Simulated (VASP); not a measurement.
# B5As2 (Amm2) in VASP: single point with PBE

Aim: the single point of B5As2 with PBE.

All numbers are computed with VASP 6.6.1; they aren't measurements. Logs are shortened: lines on timing, memory, paths and dates and some standing lists are left out, and cuts for length are marked.

## Step 1: The cell of the first run

It takes space group Amm2 (No. 38, orthorhombic). The conventional cell has a = 4.892 Å, b = 5.450 Å, c = 7.277 Å, α = 90.00°, β = 90.00°, γ = 90.00°. B (site symmetry 1) has 2 B at 1.61 to 1.69 Å and 1 As at 2.07 Å within 2.1 Å. Within 2.9 Å of B (site symmetry mm2) lie 4 As at 2.19 to 2.38 Å and 4 B at 2.68 Å. As (site symmetry m) has 4 B at 2.07 to 2.38 Å and 1 As at 2.44 Å within 2.7 Å.

The cell was generated, and may not be a known phase.

## Step 2: Single point, PBE

INCAR reads:

```
PREC = Accurate
ENCUT = 500
EDIFF = 1E-6
ISMEAR = 0
SIGMA = 0.2
LREAL = False
LASPH = True
NELM = 120
ALGO = Normal
ISIF = 2
LWAVE = False
LCHARG = False
GGA = PE
NBANDS = 22
GGA_COMPAT = False
```

KPOINTS reads:

```
regular mesh
0
Gamma
  2 5 5
```

POSCAR reads:

```
B5As2
1.0
    4.8923367384      0.0000000000      0.0000000000
    0.0000000000      2.7251298211      3.6387379358
    0.0000000000     -2.7251298211      3.6387379358
B As
5 2
Direct
    0.3356234350     -0.0065746243      0.6838125653
    0.6643765650      0.6838125653     -0.0065746243
    0.3356234350      0.6838125653     -0.0065746243
    0.6643765650     -0.0065746243      0.6838125653
    0.0000000000      0.4710326520      0.4710326520
    0.0000000000      0.4148533151      0.9665377810
    0.0000000000      0.9665377810      0.4148533151
```

Potentials or basis: VASP PAW PBE potentials, release 64 (B, As).

Command:

```sh
cat potpaw_PBE.64/B/POTCAR potpaw_PBE.64/As/POTCAR > POTCAR
mpirun -np 1 vasp_std > vasp.out
```

OUTCAR:

```text
PREC = Accurate
   ENCUT = 500
   EDIFF = 1E-6
   ISMEAR = 0
   LREAL = False
   LASPH = True
   NELM = 120
   ISIF = 2
   GGA = PE

 ion  position               nearest neighbor table
   1  0.336  0.993  0.684-   4 1.61   3 1.69   7 2.07
   2  0.664  0.684  0.993-   3 1.61   4 1.69   6 2.07
   3  0.336  0.684  0.993-   2 1.61   1 1.69   6 2.07
   4  0.664  0.993  0.684-   1 1.61   2 1.69   7 2.07
   5  0.000  0.471  0.471-   6 2.19   7 2.19   6 2.38   7 2.38
   6  0.000  0.415  0.967-   2 2.07   3 2.07   5 2.19   5 2.38   7 2.44
   7  0.000  0.967  0.415-   1 2.07   4 2.07   5 2.19   5 2.38   6 2.44

  LATTYP: Found a base centered orthorhombic cell.
 ALAT       =     5.4502596422
 B/A-ratio  =     1.3352530612
 C/A-ratio  =     0.8976337018

  Lattice vectors:

 A1 = (   0.0000000000,   2.7251298211,  -3.6387379358)
 A2 = (   0.0000000000,   2.7251298211,   3.6387379358)
 A3 = (   4.8923367384,   0.0000000000,   0.0000000000)

Analysis of symmetry for initial positions (statically):
=====================================================================
 Subroutine PRICEL returns:
 Original cell was already a primitive cell.

 Routine SETGRP: Setting up the symmetry group for a
 base centered orthorhombic supercell.

 Subroutine GETGRP returns: Found  4 space group operations
 (whereof  4 operations were pure point group operations)
 out of a pool of  8 trial point group operations.

The static configuration has the point symmetry C_2v.

Analysis of symmetry for dynamics (positions and initial velocities):
=====================================================================
 Subroutine PRICEL returns:
 Original cell was already a primitive cell.

 Routine SETGRP: Setting up the symmetry group for a
 base centered orthorhombic supercell.

 Subroutine GETGRP returns: Found  4 space group operations
 (whereof  4 operations were pure point group operations)
 out of a pool of  8 trial point group operations.

The dynamic configuration has the point symmetry C_2v.

 Subroutine INISYM returns: Found  4 space group operations
 (whereof  4 operations are pure point group operations),
 and found     1 'primitive' translations

----------------------------------------------------------------------------------------

                                     Primitive cell

[... 95 lines left out ...]
   EDIFFG = 0.1E-04   stopping-criterion for IOM
   NSW    =      0    number of steps for IOM
   IBRION =     -1    ionic relax: 0-MD 1-quasi-New 2-CG
   NFREE  =      0    steps in history (QN), initial steepest desc. (CG)
   ISIF   =      2    stress and relaxation
   ISYM   =      2    0-nonsym 1-usesym 2-fastsym
   POTIM  = 0.5000    time-step for ionic-motion
   TEBEG  =    0.0;   TEEND  =   0.0 temperature during run
   PSTRESS=    0.0 pullay stress
   NELECT =      25.0000    total number of electrons
   NUPDOWN=      -1.0000    fix difference up-down
   EMIN   =  10.00;   EMAX   =-10.00  energy-range for DOS
   EFERMI =   0.00;   METHOD = LEGACY
   ISMEAR =     0;   SIGMA  =   0.20  broadening in eV -4-tet -1-fermi 0-gaus
   EFERMI_NEDOS =   21; number of points for ismear=-14 and -15
   IALGO  =     38    algorithm
   IMIX   =      4    mixing-type and parameters
     AMIX     =   0.40;   BMIX     =  1.00
     AMIX_MAG =   1.60;   BMIX_MAG =  1.00
  volume/ion in A,a.u.               =      13.86        93.54
  Fermi-wavevector in a.u.,A,eV,Ry     =   1.041742  1.968606 14.765394  1.085226
  Thomas-Fermi vector in A             =   2.176376
   LORBIT       =      0    0 simple, 1 ext, 2 COOP (PROOUT), +10 PAW based schemes
   GGA     = PE    functional components
   LHFCALC =     F    Hartree Fock is set to
   AEXX    =    0.0000 exact exchange contribution
   IVDW    =     0    specifies the selected vdW correction
   LEPSILON=     F    determine dielectric tensor
   LRPA    =     F    only Hartree local field effects (RPA)
 non-spin polarized calculation
 Gauss-broadening in eV      SIGMA  =   0.20
  energy-cutoff  :      500.00
  volume of cell :       97.03
 maximum number of plane-waves:      2480
 NGX is ok and might be reduce to    36

 number of electron      25.0000001 magnetization

 Free energy of the ion-electron system (eV)
  ---------------------------------------------------
  ext. energy  EPLUGINS =         0.00000000
  ---------------------------------------------------
  free energy    TOTEN  =       -35.05863960 eV

  energy without entropy =      -35.03391081  energy(sigma->0) =      -35.04627521

 E-fermi :   3.6191     XC(G=0):  -9.7809

 val. band max:        3.6042504515   @ k =   0.5000   0.4000   0.0000
 cond. band min:       3.8316058536   @ k =   0.5000  -0.2000   0.2000
 fundamental gap:      0.2273554021
 Fermi energy:         3.6190917772

 k-point     1 :       0.0000    0.0000    0.0000
  band No.  band energies     occupation
      1     -11.0490      2.00000
      2      -6.3662      2.00000
      3      -6.1864      2.00000
      4      -3.6421      2.00000
      5      -3.1343      2.00000
      6      -2.2871      2.00000
[... 439 lines left out ...]
     21       9.1889      0.00000
     22      10.1509      0.00000

------------------------ aborting loop because EDIFF is reached ----------------------------------------

  FORCE on cell =-STRESS in cart. coord.  units (eV):
  Direction    XX          YY          ZZ          XY          YZ          ZX
  --------------------------------------------------------------------------------------
  -------------------------------------------------------------------------------------
  Total        0.1516121      0.1316414      0.0842375      0.0000000      0.0000000      0.0000000
  in kB        2.5035722      2.1737958      1.3910139      0.0000000      0.0000000      0.0000000
  external PRESSURE =       2.0227940 kB  Pullay stress =       0.0000000 kB

 VOLUME and BASIS-vectors are now :
 -----------------------------------------------------------------------------
  energy-cutoff  :      500.00
  volume of cell :       97.03
      direct lattice vectors                 reciprocal lattice vectors
     4.892336738  0.000000000  0.000000000     0.204401302  0.000000000  0.000000000
     0.000000000  2.725129821  3.638737936     0.000000000  0.183477498  0.137410280
     0.000000000 -2.725129821  3.638737936     0.000000000 -0.183477498  0.137410280

 POSITION                                       TOTAL-FORCE (eV/Angst)
 -----------------------------------------------------------------------------------
      1.64198      0.84374      6.10303        -0.008906     -0.012781      0.006541
      3.25035     -0.84374      6.10303         0.008906      0.012781      0.006541
      1.64198     -0.84374      6.10303        -0.008906      0.012781      0.006541
      3.25035      0.84374      6.10303         0.008906     -0.012781      0.006541
      0.00000      0.00000      3.42793         0.000000     -0.000000      0.018207
      0.00000     -1.50341      5.02652         0.000000      0.006518     -0.022185
      0.00000      1.50341      5.02652         0.000000     -0.006518     -0.022185
 -----------------------------------------------------------------------------------
    total drift:                               -0.000000     -0.000000     -0.000067

  FREE ENERGIE OF THE ION-ELECTRON SYSTEM (eV)
  ---------------------------------------------------
  free  energy   TOTEN  =       -35.0586396015 eV

  energy  without entropy=      -35.0339108114  energy(sigma->0) =      -35.04627521
```

Run time: 55 s. Hardware: 1 thread of Intel Xeon 8481C, shared host; peak memory 0.21 GiB.

Results:

```yaml
Free_energy: -35.0586 eV
Pressure: 0.2 GPa
Largest_force: 0.023 eV/Å
Band_gap_on_the_k_mesh: zero (an odd number of electrons rules out a gap without spin polarisation)
```

Forces in eV/Å, atoms in the order of the input:
```
B   -0.009 -0.013  0.007
B    0.009  0.013  0.007
B   -0.009  0.013  0.007
B    0.009 -0.013  0.007
B    0.000  0.000  0.018
As   0.000  0.007 -0.022
As   0.000 -0.007 -0.022
```

Stress tensor (GPa, compression positive):
```
0.25 0.00 0.00
0.00 0.22 0.00
0.00 0.00 0.14
```

Levels at points of the mesh, in eV from the Fermi level:
```tsv
k point	band 10	band 11	band 12	band 13	band 14	band 15	band 16	band 17
(0.00, 0.00, 0.00)	-3.08	-2.24	-1.34	-0.77	1.87	2.39	2.51	3.27
(0.50, 0.00, 0.00)	-2.19	-1.63	-1.27	-1.16	1.66	2.15	2.94	3.19
```

Caveat: the k points lie up to 0.64 Å⁻¹ apart, too coarse for converged energies and pressures of a metal; an odd number of electrons without spin polarisation forces a metal; a magnetic or distorted state may lie lower.

The gap in the log of VASP goes by the Fermi energy; the results here count the filled bands.